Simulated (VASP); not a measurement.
# Mo (Im-3m) in VASP: further runs, part 2 of 2

VASP 6.6.1.

**3. Single point, PBE**

This run uses another cell than the first one, of 15.83 Å³/atom, 1.063 times its volume.

The input, INCAR:

```
PREC     = Accurate       # precision mode
ENCUT    = 500            # plane-wave cutoff, eV
EDIFF    = 1E-6           # SCF threshold, eV
ISMEAR   = 0              # smearing method
SIGMA    = 0.1            # smearing width, eV
LREAL    = False          # projectors in reciprocal space
LASPH    = True           # aspherical terms in the spheres
NELM     = 120            # most SCF steps
ALGO     = Normal         # electronic algorithm
ISIF     = 2              # what is computed and relaxed
LWAVE    = False          # write WAVECAR
LCHARG   = False          # write CHGCAR
GGA      = PE             # functional
NBANDS   = 13             # bands
GGA_COMPAT= False
```

The input, KPOINTS:

```
regular mesh
0
Gamma
  8 8 8
```

The input, POSCAR:

```
Mo
1.0
   -1.5817560469      1.5817560469      1.5817560469
    1.5817560469     -1.5817560469      1.5817560469
    1.5817560469      1.5817560469     -1.5817560469
Mo
1
Direct
    0.0000000000      0.0000000000      0.0000000000
```

Potentials or basis: VASP PAW PBE potentials, release 64 (Mo_sv).

Run with:

```console
> cat potpaw_PBE.64/Mo_sv/POTCAR > POTCAR
> mpirun -np 1 vasp_std > vasp.out
```

OUTCAR:

```text
PREC = Accurate
   ENCUT = 500
   EDIFF = 1E-6
   ISMEAR = 0
   LREAL = False
   LASPH = True
   NELM = 120
   ISIF = 2
   GGA = PE

 ion  position               nearest neighbor table
   1  0.000  0.000  0.000-

  LATTYP: Found a body centered cubic cell.
 ALAT       =     3.1635120938

  Lattice vectors:

 A1 = (  -1.5817560469,   1.5817560469,   1.5817560469)
 A2 = (   1.5817560469,  -1.5817560469,   1.5817560469)
[... 562 lines left out ...]
     12      28.0549      0.00000
     13      29.1479      0.00000

 [... further k-points ...]

------------------------ aborting loop because EDIFF is reached ----------------------------------------

  FORCE on cell =-STRESS in cart. coord.  units (eV):
  Direction    XX          YY          ZZ          XY          YZ          ZX
  --------------------------------------------------------------------------------------
  -------------------------------------------------------------------------------------
  Total        0.0449835      0.0449835      0.0449835      0.0000000      0.0000000      0.0000000
  in kB        4.5528731      4.5528731      4.5528731      0.0000000      0.0000000      0.0000000
  external PRESSURE =       4.5528731 kB  Pullay stress =       0.0000000 kB

 VOLUME and BASIS-vectors are now :
 -----------------------------------------------------------------------------
  energy-cutoff  :      500.00
  volume of cell :       15.83
      direct lattice vectors                 reciprocal lattice vectors
    -1.581756047  1.581756047  1.581756047     0.000000000  0.316104371  0.316104371
     1.581756047 -1.581756047  1.581756047     0.316104371  0.000000000  0.316104371
     1.581756047  1.581756047 -1.581756047     0.316104371  0.316104371  0.000000000

 POSITION                                       TOTAL-FORCE (eV/Angst)
 -----------------------------------------------------------------------------------
      0.00000      0.00000      0.00000         0.000000     -0.000000      0.000000
 -----------------------------------------------------------------------------------
    total drift:                                0.000000     -0.000000     -0.000000

  FREE ENERGIE OF THE ION-ELECTRON SYSTEM (eV)
  ---------------------------------------------------
  free  energy   TOTEN  =       -10.9152816719 eV

  energy  without entropy=      -10.9110220567  energy(sigma->0) =      -10.91315186
```

OSZICAR:

```text
N       E                     dE             d eps       ncg     rms          rms(c)
DAV:   1     0.865017995658E+02    0.86502E+02   -0.78284E+03   770   0.108E+03
DAV:   2    -0.105722134444E+02   -0.97074E+02   -0.93364E+02   899   0.301E+02
DAV:   3    -0.115968460085E+02   -0.10246E+01   -0.10230E+01   814   0.311E+01
DAV:   4    -0.115991131736E+02   -0.22672E-02   -0.22671E-02   859   0.179E+00
DAV:   5    -0.115991291158E+02   -0.15942E-04   -0.15942E-04   849   0.128E-01    0.143E+01
DAV:   6    -0.110004971206E+02    0.59863E+00   -0.73873E-01   779   0.106E+01    0.380E+00
DAV:   7    -0.109186291175E+02    0.81868E-01   -0.15253E-01   834   0.457E+00    0.100E+00
DAV:   8    -0.109153526280E+02    0.32765E-02   -0.50192E-03   764   0.906E-01    0.199E-01
DAV:   9    -0.109152725503E+02    0.80078E-04   -0.27848E-04   854   0.208E-01    0.609E-02
DAV:  10    -0.109152811334E+02   -0.85832E-05   -0.25386E-05   794   0.611E-02    0.327E-03
DAV:  11    -0.109152816719E+02   -0.53846E-06   -0.39970E-07   482   0.836E-03
   1 F= -.10915282E+02 E0= -.10913152E+02  d E =-.425962E-02
```

stdout:

```text
POSCAR found type information on POSCAR Mo
 POSCAR found :  1 types and       1 ions
 scaLAPACK will be used
 LDA part: xc-table for (Slater+PW92), standard interpolation
 POSCAR, INCAR and KPOINTS ok, starting setup
 FFT: planning ... GRIDC
 FFT: planning ... GRID_SOFT
 FFT: planning ... GRID
 WAVECAR not read
 entering main loop
```

Run time: 3.5 s. Hardware: 1 thread of Intel Xeon 6975P-C, shared host; peak memory 0.12 GiB.

What came out:

| Quantity | Value |
| --- | --- |
| Free energy | -10.9153 eV |
| Pressure | 0.5 GPa |
| Band gap on the k mesh | zero (band 7 reaches 16.29 eV, above the bottom of band 8 at 11.05 eV) |

Levels at points of the mesh, in eV from the Fermi level:
```csv
k point,band 3,band 4,band 5,band 6,band 7,band 8,band 9,band 10,band 11,band 12
"(0.00, 0.00, 0.00)",-34.46,-34.46,-7.07,-1.22,-1.22,-1.22,1.76,1.76,14.94,14.94
"(0.50, 0.00, 0.00)",-34.89,-34.47,-5.13,-3.22,1.70,1.78,2.40,4.77,11.57,12.06
"(0.50, 0.50, 0.50)",-35.39,-35.39,-5.22,-5.22,4.03,4.03,4.03,9.09,9.09,9.09
```

**4. Relaxation of cell and atoms, PBE**

The input, INCAR:

```
SYSTEM = Mo
ALGO = Normal ; EDIFF = 1E-7
EDIFFG = -0.05 ; ENCUT = 500
GGA = PE ; GGA_COMPAT = .False.
IBRION = 2 ; ISIF = 3
ISMEAR = 0 ; LASPH = .True.
LCHARG = .False. ; LREAL = .False.
LWAVE = .False. ; NELM = 120
NELMIN = 4 ; NSW = 80
PREC = Accurate ; SIGMA = 0.1
```

The input, KPOINTS:

```
k-points
0
Gamma
  8 8 8
  0 0 0
```

The input, POSCAR:

```
Mo
1.0
   -1.5496733214      1.5496733214      1.5496733214
    1.5496733214     -1.5496733214      1.5496733214
    1.5496733214      1.5496733214     -1.5496733214
Mo
1
Direct
    0.0000000000      0.0000000000      0.0000000000
```

Run with:

```console
> cat potpaw_PBE.64/Mo_sv/POTCAR > POTCAR
> mpirun -np 1 vasp_std > vasp.out
```

Wall time 13 s (1 thread of Intel Xeon 6975P-C, shared host); peak memory 0.13 GiB.

Results (log left out):

```
Free energy                            : -10.9150 eV
Relaxed volume                         : 15.86 Å³/atom
Relaxed cell                           : a = 2.741 Å, b = 2.741 Å, c = 2.741 Å, α = 109.47°, β = 109.47°, γ = 109.47°
Space group after relaxing (to 0.05 Å) : Im-3m (No. 229)
Energy gained by relaxing              : 52.8 meV/atom
Ionic steps                            : 4
Pressure after relaxing                : -0.1 GPa
Band gap on the k mesh                 : zero (band 7 reaches 16.25 eV, above the bottom of band 8 at 11.02 eV)
```

Step by step:
| step | energy change (eV) | largest force (eV/Å) | pressure (GPa) | volume (Å³) |
| --- | --- | --- | --- | --- |
| 1 | 0.0000 | 0.0000 | 18.35 | 14.89 |
| 2 | 0.2865 | 0.0000 | -31.14 | 18.87 |
| 3 | -0.0525 | 0.0000 | -1.13 | 15.93 |
| 4 | -0.0528 | 0.0000 | -0.07 | 15.86 |

Final structure:
```
Mo
1.0
    -1.58280    1.58280    1.58280
     1.58280   -1.58280    1.58280
     1.58280    1.58280   -1.58280
Mo
1
Direct
  0.00000 0.00000 0.00000
```

Levels at points of the mesh, in eV from the Fermi level:
| k point | band 3 | band 4 | band 5 | band 6 | band 7 | band 8 | band 9 | band 10 | band 11 |
| --- | --- | --- | --- | --- | --- | --- | --- | --- | --- |
| (0.00, 0.00, 0.00) | -34.46 | -34.46 | -7.06 | -1.22 | -1.22 | -1.22 | 1.75 | 1.75 | 14.93 |
| (0.50, 0.00, 0.00) | -34.89 | -34.47 | -5.11 | -3.21 | 1.70 | 1.77 | 2.39 | 4.76 | 11.54 |
| (0.50, 0.50, 0.50) | -35.39 | -35.39 | -5.21 | -5.21 | 4.01 | 4.01 | 4.01 | 9.07 | 9.07 |

**5. Overview**

| task | cell | gap on the mesh (eV) | pressure (GPa) |
| --- | --- | --- | --- |
| single point | a = 2.684 Å, angles 109.5°, 1 atom | none | 18.3 |
| single point | a = 2.740 Å, angles 109.5°, 1 atom | none | 0.5 |
| relaxation of cell and atoms | relaxed from a = 2.684 Å, angles 109.5°, 1 atom | none | -0.1 |

Alike in all rows: level PBE; potentials or basis VASP PAW PBE potentials, release 64 (Mo_sv); no spin polarisation; k mesh 8 × 8 × 8; cutoff (eV) 500; smearing gaussian 0.1 eV.

Absolute energies hang on the potentials; compare differences alone.
